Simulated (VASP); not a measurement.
A run of VASP 6.6.1 is set up as follows.

Contents of INCAR:

```
SYSTEM = CrO2
PREC     = Accurate       ! precision mode
ENCUT    = 700            ! plane-wave cutoff, eV
EDIFF    = 1E-6           ! SCF threshold, eV
ISMEAR   = 1              ! smearing method
SIGMA    = 0.2            ! smearing width, eV
LREAL    = .False.        ! projectors in reciprocal space
LASPH    = .True.         ! aspherical terms in the spheres
NELM     = 200            ! most SCF steps
ALGO     = Normal         ! electronic algorithm
ISIF     = 2              ! what is computed and relaxed
LWAVE    = .False.        ! write WAVECAR
LCHARG   = .False.        ! write CHGCAR
ISPIN    = 2              ! spin polarisation
MAGMOM   = 3 3 0 0 0 0    ! initial moments
LORBIT   = 11             ! projections on sites
LMAXMIX  = 4              ! l up to which the mixer works
LDAU     = .True.         ! DFT+U
LDAUTYPE = 2            
LDAUL    = 2 -1           ! shell
LDAUU    = 3 0            ! U, eV
LDAUJ    = 0 0          
LDAUPRINT= 1            
GGA      = PE             ! functional
NBANDS   = 39             ! bands
GGA_COMPAT= .False.
```

KPOINTS

```
regular mesh
0
Gamma
  5 5 7
  0 0 0
```

Contents of POSCAR:

```
CrO2
1.0
    4.4210000000      0.0000000000      0.0000000000
    0.0000000000      4.4210000000      0.0000000000
    0.0000000000      0.0000000000      2.9170000000
Cr O
2 4
Direct
    0.0000000000      0.0000000000      0.0000000000
    0.5000000000      0.5000000000      0.5000000000
    0.3010000000      0.3010000000      0.0000000000
    0.1990000000      0.8010000000      0.5000000000
    0.6990000000      0.6990000000      0.0000000000
    0.8010000000      0.1990000000      0.5000000000
```

Potentials or basis: VASP PAW PBE potentials, release 64 (Cr_sv, O).

The run is started by

```bash
$ cat potpaw_PBE.64/Cr_sv/POTCAR potpaw_PBE.64/O/POTCAR > POTCAR
$ mpirun -np 1 vasp_std > vasp.out
```

Task: Predict the pressure.

Result: 6.3 GPa.

Task: Predict the net moment.

Result: 4.00 μB per cell.

Task: Estimate the site moments.

Result: Cr +2.12; O -0.14 μB.

Task: Predict the band gap on the k mesh.

Result: Zero (filled and empty bands overlap).

Eigenvalues of the final occupation matrices:
```
    site  spin  trace               eigenvalues
site 1 d     1   2.72  0.29 0.32 0.44 0.79 0.89
site 1 d     2   0.62  0.05 0.07 0.09 0.21 0.21
site 2 d     1   2.72  0.29 0.32 0.44 0.79 0.89
site 2 d     2   0.62  0.05 0.07 0.09 0.21 0.21
```

Caveat: the cell stands under pressure; the run started ferromagnetic, and an antiferromagnetic order may lie lower in energy. The state reached can hang on the start; a lower one may exist.

Run time: the PBE+U single point behind this (6 atoms in its input) took 2.2 min (wall time) on one MPI rank of Intel Xeon Platinum 8488C (Sapphire Rapids). The host was shared with other jobs.
